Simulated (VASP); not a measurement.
Write the native input for VASP 6.6.1 that does the following.

```yaml
Task: electric field gradients
Functional: PBE
Potentials_or_basis: VASP PAW PBE potentials, release 64 (Cm, As)
Cutoff: 520 eV
k_mesh: 11 × 11 × 11
Occupations: fermi-dirac, width 0.08 eV
Spin: collinear spin
Starting_moments: "[7.0, 0.0] μB"
Dipole_correction: no
Further_INCAR_settings: ALGO = Normal; EDIFF = 1e-08; NBANDS = 22
```

The structure of CmAs lies in POSCAR:

```
CmAs
1.0
    0.0000000000      2.9957788601      2.8619850000
    2.9957788601      0.0000000000      2.8619850000
    2.9957788601      2.9957788601      0.0000000000
Cm As
1 1
Direct
    0.5000000000      0.5000000000      0.5000000000
    0.0000000000      0.0000000000      0.0000000000
```

This cell differs from its parent crystal: z stretched by -3 % at fixed volume.

One way to write it, as run:

INCAR

```
PREC = Accurate ; ENCUT = 520
EDIFF = 1E-8 ; ISMEAR = -1
SIGMA = 0.08 ; LREAL = False
LASPH = True ; NELM = 150
ALGO = Normal ; ISIF = 2
LWAVE = False ; LCHARG = False
ISPIN = 2 ; MAGMOM = 7 0
LORBIT = 11 ; LMAXMIX = 6
GGA = PE ; LEFG = True
NBANDS = 22
```

KPOINTS

```
Automatic mesh
0
Gamma
  11 11 11
```

Potentials or basis: VASP PAW PBE potentials, release 64 (Cm, As).

Launch:

```bash
$ cat potpaw_PBE.64/Cm/POTCAR potpaw_PBE.64/As/POTCAR > POTCAR
$ mpirun -np 1 vasp_std > vasp.out
```

Results of the run:

* Pressure: 0.9 GPa
* Band gap on the k mesh: zero (filled and empty bands overlap)
* Net moment: 6.96 μB per cell
* Site moments: Cm +6.74; As -0.09 μB
* Largest electric field gradient by atom: Cm -163.6; As -37.0 V/Å²
* Valence electrons inside the program's atomic spheres: Cm 16.14; As 2.87

Caveat: the magnetic or orbital state may not be the lowest; the stress differs along the axes, from -2 to 6 GPa; without QUAD_EFG the Cq values of the log hold for a quadrupole moment of 1 mb, not for the nuclei; spin-orbit coupling is left out, which moves the levels of the heavy elements.

Run time: 6.4 min on 1 thread of Intel(R) Xeon(R) Platinum 8259CL CPU @ 2.50GHz (Skylake/Cascade Lake), on a shared host, peak memory 0.4 GiB.
